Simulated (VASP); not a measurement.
A run of VASP 6.6.1 is set up as follows.

The input INCAR:

```
SYSTEM = Li
PREC = Accurate ; ENCUT = 650
EDIFF = 1E-6 ; ISMEAR = 0
SIGMA = 0.1 ; LREAL = .FALSE.
LASPH = .TRUE. ; NELM = 120
ALGO = Normal ; ISIF = 2
LWAVE = .FALSE. ; LCHARG = .FALSE.
GGA = CA ; NBANDS = 8
GGA_COMPAT = .FALSE.
```

Contents of KPOINTS:

```
Automatic mesh
0
G
  6 6 4
  0 0 0
```

Contents of POSCAR:

```
Li
1.0
    4.0114935885      0.0000000000      0.0000000000
   -0.0137320307      4.0939017768      0.0000000000
   -0.0613123017     -0.0261616591      6.9282111853
Li
1
Direct
    0.9014190000      0.0896750000      0.4991910000
```

Potentials or basis: VASP PAW LDA potentials, release 64 (Li_sv).

Command:

```console
$ cat potpaw_LDA.64/Li_sv/POTCAR > POTCAR
$ mpirun -np 1 vasp_std > vasp.out
```

What does it give for the pressure?

-1.0 GPa.

What does it give for the band gap on the k mesh?

Zero (an odd number of electrons rules out a gap without spin polarisation).

Stress tensor (GPa, compression positive):
```
-1.38  0.00  0.00
 0.00 -1.40  0.00
 0.00  0.00 -0.17
```

Cost: the LDA single point behind this took 52 s of wall time on one MPI rank of Intel Xeon 8259CL. The host was shared with other jobs.
